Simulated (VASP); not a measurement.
# CoPtO2 (R-3m) in VASP: relaxation of cell and atoms with PBE

Aim: the relaxation of cell and atoms of CoPtO2 with PBE.

Everything below comes from runs of VASP 6.6.1. Logs are shortened: lines on timing, memory, paths and dates and some standing lists are left out, and cuts for length are marked.

### Step 1. The cell of the first run

Symmetry: R-3m, No. 166, trigonal system. The conventional cell has a = 2.825 Å, b = 2.825 Å, c = 17.818 Å, α = 90.00°, β = 90.00°, γ = 120.00°. Co (site symmetry -3m) has 6 O at 1.90 Å within 2.5 Å. Pt (site symmetry -3m) has 2 O at 2.00 Å within 2.6 Å. O (site symmetry 3m) has 3 Co at 1.90 Å and 1 Pt at 2.00 Å and 3 O at 2.53 Å within 2.6 Å.

### Step 2. Relaxation of cell and atoms, PBE

INCAR reads:

```
PREC = Accurate
ENCUT = 600
EDIFF = 1E-6
ISMEAR = 0
SIGMA = 0.05
LREAL = False
LASPH = True
NELM = 100
ALGO = Normal
ISIF = 3
LWAVE = False
LCHARG = False
GGA = PE
IBRION = 2
NSW = 80
EDIFFG = -0.01
```

KPOINTS reads:

```
regular mesh
0
Gamma
  14 14 14
```

POSCAR reads:

```
CoPtO2
1.0
    1.4122699173      0.8153744169      5.9393891094
   -1.4122699173      0.8153744169      5.9393891094
    0.0000000000     -1.6307488338      5.9393891094
Co Pt O
1 1 2
Direct
    0.5000000000      0.5000000000      0.5000000000
    0.0000000000      0.0000000000      0.0000000000
    0.8877559700      0.8877559700      0.8877559700
    0.1122440300      0.1122440300      0.1122440300
```

Potentials or basis: VASP PAW PBE potentials, release 64 (Co, Pt, O).

Started as:

```bash
> cat potpaw_PBE.64/Co/POTCAR potpaw_PBE.64/Pt/POTCAR potpaw_PBE.64/O/POTCAR > POTCAR
> mpirun -np 1 vasp_std > vasp.out
```

OUTCAR:

```text
PREC = Accurate
   ENCUT = 600
   EDIFF = 1E-6
   ISMEAR = 0
   LREAL = False
   LASPH = True
   NELM = 100
   ISIF = 3
   GGA = PE
   IBRION = 2
   NSW = 80
   EDIFFG = -0.01

 ion  position               nearest neighbor table
   1  0.500  0.500  0.500-   4 1.90   3 1.90   4 1.90   4 1.90   3 1.90   3 1.90
   2  0.000  0.000  0.000-   3 2.00   4 2.00
   3  0.888  0.888  0.888-   1 1.90   1 1.90   1 1.90   2 2.00
   4  0.112  0.112  0.112-   1 1.90   1 1.90   1 1.90   2 2.00

  LATTYP: Found a trigonal (rhomboedric) cell.
 ALAT       =     6.1591951383
 COS(alpha) =     0.8948480128

  Lattice vectors:

 A1 = (   1.4122699173,   0.8153744169,   5.9393891094)
 A2 = (  -1.4122699173,   0.8153744169,   5.9393891094)
 A3 = (   0.0000000000,  -1.6307488338,   5.9393891094)

Analysis of symmetry for initial positions (statically):
=====================================================================
 Subroutine PRICEL returns:
 Original cell was already a primitive cell.

 Routine SETGRP: Setting up the symmetry group for a
 trigonal (rhombohedral) supercell.

 Subroutine GETGRP returns: Found 12 space group operations
 (whereof 12 operations were pure point group operations)
 out of a pool of 12 trial point group operations.

The static configuration has the point symmetry D_3d.

Analysis of symmetry for dynamics (positions and initial velocities):
=====================================================================
 Subroutine PRICEL returns:
 Original cell was already a primitive cell.

 Routine SETGRP: Setting up the symmetry group for a
 trigonal (rhombohedral) supercell.

 Subroutine GETGRP returns: Found 12 space group operations
 (whereof 12 operations were pure point group operations)
 out of a pool of 12 trial point group operations.

The dynamic configuration has the point symmetry D_3d.

 Subroutine INISYM returns: Found 12 space group operations
 (whereof 12 operations are pure point group operations),
 and found     1 'primitive' translations

----------------------------------------------------------------------------------------

                                     Primitive cell

  volume of cell :      41.0363

  direct lattice vectors                    reciprocal lattice vectors
     1.412269917  0.815374417  5.939389109     0.354039971  0.204405072  0.056122495
    -1.412269917  0.815374417  5.939389109    -0.354039971  0.204405072  0.056122495
     0.000000000 -1.630748834  5.939389109     0.000000000 -0.408810145  0.056122495

  length of vectors
     6.159195138  6.159195138  6.159195138     0.412644482  0.412644482  0.412644482

  position of ions in fractional coordinates (direct lattice)
     0.500000000  0.500000000  0.500000000
     0.000000000  0.000000000  0.000000000
     0.887755970  0.887755970  0.887755970
     0.112244030  0.112244030  0.112244030

  ion indices of the primitive-cell ions
   primitive index   ion index
                 1           1
                 2           2
                 3           3
                 4           4

----------------------------------------------------------------------------------------

 KPOINTS: regular mesh

Automatic generation of k-mesh.
 Grid dimensions read from file:
 generate k-points for:   14   14   14

 Generating k-lattice:

  Cartesian coordinates                     Fractional coordinates (reciprocal lattice)
     0.025288569  0.014600362  0.004008750     0.071428571  0.000000000  0.000000000
    -0.025288569  0.014600362  0.004008750     0.000000000  0.071428571  0.000000000
     0.000000000 -0.029200725  0.004008750     0.000000000  0.000000000  0.071428571

  Length of vectors
     0.029474606  0.029474606  0.029474606

  Shift w.r.t. Gamma in fractional coordinates (k-lattice)
     0.000000000  0.000000000  0.000000000

 Subroutine IBZKPT returns following result:
 ===========================================

 Found    288 irreducible k-points:

 Following reciprocal coordinates:
            Coordinates               Weight
  0.000000  0.000000  0.000000      1.000000
  0.071429 -0.000000  0.000000      6.000000
  0.142857 -0.000000  0.000000      6.000000
  0.214286  0.000000 -0.000000      6.000000
  0.285714 -0.000000  0.000000      6.000000
  0.357143  0.000000  0.000000      6.000000
[... 16 lines left out ...]
  0.214286  0.142857  0.000000     12.000000
  0.285714  0.142857 -0.000000     12.000000
 [... further k-points ...]
   k-points           NKPTS =    288   k-points in BZ     NKDIM =    288   number of bands    NBANDS=     19
   number of dos      NEDOS =    301   number of ions     NIONS =      4
   total plane-waves  NPLWV = 125000
   dimension x,y,z NGX =    50 NGY =   50 NGZ =   50
   dimension x,y,z NGXF=   100 NGYF=  100 NGZF=  100
   ions per type =               1   1   2
   NGX,Y,Z   is equivalent  to a cutoff of  13.50, 13.50, 13.50 a.u.
   NGXF,Y,Z  is equivalent  to a cutoff of  26.99, 26.99, 26.99 a.u.
 SYSTEM =  unknown system
   PREC   = accura    normal or accurate (medium, high low for compatibility)
   ISTART =      0    job   : 0-new  1-cont  2-samecut
   ICHARG =      2    charge: 1-file 2-atom 10-const
   ISPIN  =      1    spin polarized calculation?
   LNONCOLLINEAR =      F non collinear calculations
   LSORBIT =      F    spin-orbit coupling
   LASPH  =      T    aspherical Exc in radial PAW
   ENCUT  =  600.0 eV  44.10 Ry    6.64 a.u.  12.30 12.30 12.30*2*pi/ulx,y,z
   NELM   =    100;   NELMIN=  2; NELMDL= -5     # of ELM steps
   EDIFF  = 0.1E-05   stopping-criterion for ELM
   LREAL  =      F    real-space projection
   EDIFFG = -.1E-01   stopping-criterion for IOM
   NSW    =     80    number of steps for IOM
   IBRION =      2    ionic relax: 0-MD 1-quasi-New 2-CG
   NFREE  =      1    steps in history (QN), initial steepest desc. (CG)
   ISIF   =      3    stress and relaxation
   ISYM   =      2    0-nonsym 1-usesym 2-fastsym
   POTIM  = 0.5000    time-step for ionic-motion
   TEBEG  =    0.0;   TEEND  =   0.0 temperature during run
   PSTRESS=    0.0 pullay stress
   NELECT =      31.0000    total number of electrons
   NUPDOWN=      -1.0000    fix difference up-down
   EMIN   =  10.00;   EMAX   =-10.00  energy-range for DOS
   EFERMI =   0.00;   METHOD = LEGACY
   ISMEAR =     0;   SIGMA  =   0.05  broadening in eV -4-tet -1-fermi 0-gaus
   EFERMI_NEDOS =   21; number of points for ismear=-14 and -15
   IALGO  =     38    algorithm
   IMIX   =      4    mixing-type and parameters
     AMIX     =   0.40;   BMIX     =  1.00
     AMIX_MAG =   1.60;   BMIX_MAG =  1.00
  volume/ion in A,a.u.               =      10.26        69.23
  Fermi-wavevector in a.u.,A,eV,Ry     =   1.490983  2.817550 30.246177  2.223031
  Thomas-Fermi vector in A             =   2.603696
   LORBIT       =      0    0 simple, 1 ext, 2 COOP (PROOUT), +10 PAW based schemes
   GGA     = PE    functional components
   LHFCALC =     F    Hartree Fock is set to
   AEXX    =    0.0000 exact exchange contribution
   IVDW    =     0    specifies the selected vdW correction
   LEPSILON=     F    determine dielectric tensor
   LRPA    =     F    only Hartree local field effects (RPA)
 conjugate gradient relaxation of ions
 non-spin polarized calculation
 Gauss-broadening in eV      SIGMA  =   0.05
  energy-cutoff  :      600.00
  volume of cell :       41.04
 maximum number of plane-waves:      1403
 NGX is ok and might be reduce to    50

--------------------------------------- Ionic step        1  -------------------------------------------

 number of electron      30.9999997 magnetization

 Free energy of the ion-electron system (eV)
  ---------------------------------------------------
  ext. energy  EPLUGINS =         0.00000000
  ---------------------------------------------------
  free energy    TOTEN  =       -26.43667389 eV

  energy without entropy =      -26.43542584  energy(sigma->0) =      -26.43604986

------------------------ aborting loop because EDIFF is reached ----------------------------------------

  FORCE on cell =-STRESS in cart. coord.  units (eV):
  Direction    XX          YY          ZZ          XY          YZ          ZX
  --------------------------------------------------------------------------------------
  -------------------------------------------------------------------------------------
  Total        1.5472915      1.5472915      1.6843625      0.0000000      0.0000000      0.0000000
  in kB       60.4108454     60.4108454     65.7625031      0.0000000      0.0000000      0.0000000
  external PRESSURE =      62.1947313 kB  Pullay stress =       0.0000000 kB
[... 213 lines left out ...]
  energy  without entropy=      -26.4549964203  energy(sigma->0) =      -26.45561959

--------------------------------------- Ionic step        7  -------------------------------------------

 number of electron      31.0000000 magnetization

 Free energy of the ion-electron system (eV)
  ---------------------------------------------------
  ext. energy  EPLUGINS =         0.00000000
  ---------------------------------------------------
  free energy    TOTEN  =       -26.45634271 eV

  energy without entropy =      -26.45509462  energy(sigma->0) =      -26.45571867

 E-fermi :   8.4637     XC(G=0): -12.5328

 val. band max:        8.4628785096   @ k =  -0.2143  -0.2857   0.1429
 cond. band min:       8.4639430735   @ k =   0.5000   0.5000   0.0000
 fundamental gap:      0.0010645639
 Fermi energy:         8.4636842836

 k-point     1 :       0.0000    0.0000    0.0000
  band No.  band energies     occupation
      1     -13.0081      2.00000
      2     -11.1860      2.00000
      3      -1.0648      2.00000
      4       1.4737      2.00000
      5       2.0191      2.00000
      6       2.0191      2.00000
[... 11 lines left out ...]
     18      10.1548      0.00000
     19      10.9980      0.00000
[... 489 lines left out ...]
      3      -0.2601      2.00000
      4       1.0583      2.00000
      5       2.1024      2.00000
      6       2.4750      2.00000
[... 11 lines left out ...]
     18       9.6898      0.00000
     19      11.7647      0.00000

 [... further k-points ...]

------------------------ aborting loop because EDIFF is reached ----------------------------------------

  FORCE on cell =-STRESS in cart. coord.  units (eV):
  Direction    XX          YY          ZZ          XY          YZ          ZX
  --------------------------------------------------------------------------------------
  -------------------------------------------------------------------------------------
  Total       -0.0018494     -0.0018494     -0.0133589      0.0000000      0.0000000      0.0000000
  in kB       -0.0703909     -0.0703909     -0.5084586      0.0000000      0.0000000      0.0000000
  external PRESSURE =      -0.2164134 kB  Pullay stress =       0.0000000 kB
[... 19 lines left out ...]
  FREE ENERGIE OF THE ION-ELECTRON SYSTEM (eV)
  ---------------------------------------------------
  free  energy   TOTEN  =       -26.4563427108 eV

  energy  without entropy=      -26.4550946229  energy(sigma->0) =      -26.45571867

 reached required accuracy - stopping structural energy minimisation
```

It took 28 min on 1 thread of Intel Xeon 6975P-C (Granite Rapids), shared host; peak memory 0.64 GiB.

Results:

```
Free energy                           : -26.4563 eV
Relaxed volume                        : 10.52 Å³/atom
Relaxed cell                          : a = 6.198 Å, b = 6.198 Å, c = 6.198 Å, α = 26.60°, β = 26.60°, γ = 26.60°
Space group after relaxing (to 0.1 Å) : R-3m (No. 166)
Energy gained by relaxing             : 4.9 meV/atom
Ionic steps                           : 7
Pressure after relaxing               : 0.0 GPa
Largest force after relaxing          : 0.004 eV/Å
Band gap on the k mesh                : zero (an odd number of electrons rules out a gap without spin polarisation)
```

Forces in eV/Å, atoms in the order of the input:
```
Co   0.000  0.000  0.000
Pt   0.000  0.000  0.000
O    0.000  0.000 -0.004
O    0.000  0.000  0.004
```

Step by step:
```
step  energy change (eV)  largest force (eV/Å)  pressure (GPa)  volume (Å³)
   1              0.0000                0.0764            6.22        41.04
   2              0.0153                0.0929           -7.41        43.45
   3             -0.0191                0.0010           -0.05        42.04
   4             -0.0191                0.0018            0.12        42.02
   5             -0.0196                0.0531            0.13        42.06
   6             -0.0196                0.0459            0.09        42.06
   7             -0.0197                0.0042           -0.02        42.09
```

Final structure:
```
Co Pt O
1.0
     1.42606    0.82333    5.97533
    -1.42606    0.82333    5.97533
     0.00000   -1.64667    5.97533
Co Pt O
1 1 2
Direct
  0.50000 0.50000 0.50000
  0.00000 0.00000 0.00000
  0.88774 0.88774 0.88774
  0.11226 0.11226 0.11226
```

Levels at points of the mesh, in eV from the Fermi level:
| k point | band 13 | band 14 | band 15 | band 16 | band 17 | band 18 | band 19 |
| --- | --- | --- | --- | --- | --- | --- | --- |
| (0.00, 0.00, 0.00) | -2.00 | -1.70 | -1.70 | -1.58 | 1.69 | 1.69 | 2.53 |
| (0.50, 0.00, 0.00) | -1.32 | -1.09 | -0.17 | 0.86 | 1.10 | 1.17 | 2.36 |
| (0.50, 0.50, 0.00) | -1.31 | -1.12 | -0.17 | 0.00 | 1.58 | 1.99 | 2.37 |
| (0.50, 0.50, 0.50) | -1.90 | -0.96 | -0.88 | -0.88 | 1.28 | 1.28 | 3.77 |

Caveat: spin-orbit coupling is left out, which moves the levels of the heavy elements; an odd number of electrons without spin polarisation forces a metal; a magnetic or distorted state may lie lower; the run has no spin polarisation; semilocal functionals often make such compounds metallic where correlation or magnetic order opens a gap, which also shifts bond lengths.
